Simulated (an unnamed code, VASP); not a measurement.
# C in VASP and in the unnamed code

POSCAR

```
C
1.0
    1.2278943174      0.7089251147      3.4694429615
   -1.2278943174      0.7089251147      3.4694429615
    0.0000000000     -1.4178502294      3.4694429615
C
2
Direct
    0.8334007609      0.8334007609      0.8334007609
    0.1665992391      0.1665992391      0.1665992391
```

INCAR.step1

```
SYSTEM = C
PREC = Accurate ; ENCUT = 600
ISMEAR = 0 ; SIGMA = 0.02
LREAL = .False. ; LASPH = .True.
NELM = 80 ; GGA = PE
ALGO = Normal ; EDIFF = 1E-4
LWAVE = .True. ; LCHARG = .False.
```

INCAR.step2

```
SYSTEM = C
PREC = Accurate ; ENCUT = 600
EDIFF = 1E-6 ; ISMEAR = 0
SIGMA = 0.02 ; LREAL = .False.
LASPH = .True. ; NELM = 80
ALGO = Normal ; ISIF = 3
LWAVE = .False. ; LCHARG = .False.
METAGGA = R2SCAN ; LMIXTAU = .True.
IBRION = 2 ; NSW = 100
EDIFFG = -0.005 ; ISTART = 1
```

KPOINTS

```
Automatic mesh
0
Gamma
  18 18 18
  0 0 0
```

Input for the unnamed code:

```yaml
crystal:
  lattice:
    - [1.2278943174, 0.7089251147, 3.4694429615]
    - [-1.2278943174, 0.7089251147, 3.4694429615]
    - [0.0, -1.4178502294, 3.4694429615]
  atoms:
    - { symbol: C, position: [0.8334007609, 0.8334007609, 0.8334007609] }
    - { symbol: C, position: [0.1665992391, 0.1665992391, 0.1665992391] }
basis:
  ecutwfc: 500
kpoints:
  mp_grid: { grid: [18, 18, 18] }
hamiltonian:
  xc: r2scan
scf:
  occupations: { method: gaussian, width: 0.02 }
output:
  forces: true
  stress: true
  eigenvalues: true
  write_density: true
  write_potential: true
  elf: true
  volumetric_format: npy
relax:
  adjacent_minimum: "off"
  f_tol: 0.005
  max_steps: 80
  cell: { stress_tol: 0.05 }
```

Alike in both runs: task relaxation of cell and atoms; functional r2SCAN; k mesh 18 × 18 × 18; occupations gaussian, width 0.02 eV; no spin polarisation.

|  | VASP | unnamed code |
| --- | --- | --- |
| version | VASP 6.6.1 | unnamed code |
| potentials or method | VASP PAW PBE potentials, release 64 (C) | scalar-relativistic, plane waves, PAW |
| plane-wave cutoff (eV) | 600 | 500 |
| valence electrons in the cell | 8 | 8 |

|  | VASP | unnamed code | unnamed code less VASP |
| --- | --- | --- | --- |
| gap on the k mesh at the Fermi level, each at its own relaxed structure (eV) | 0.57 | 0.52 | -0.046 |
| relaxed volume (Å³/atom) | 9.07 | 9.19 | +0.124 |
| relaxed length of the cell vector where the two differ most in proportion (Å) | 3.748 | 3.794 | +0.0463 |

VASP's potentials were made for PBE, not for r2SCAN.

How long it took:

|  | VASP | unnamed code |
| --- | --- | --- |
| wall time | not given | 39 s |
| run on | 1 core | 1 thread |
| processor | AMD EPYC 9R45 (Zen 5) | Intel Xeon Platinum 8488C (Sapphire Rapids) |
| launch command | `mpirun -np 1 vasp_std > vasp.out` | `dft run input.yaml --threads 1 --pin off --max-ram 2560MiB --backend cpu --events-out ev --progress --plain --runs-dir out` |

Each time is that of a single run on a shared host, so it is rough. The unnamed code's time covers its whole relaxation, of 4 steps. The unnamed code was a development build.
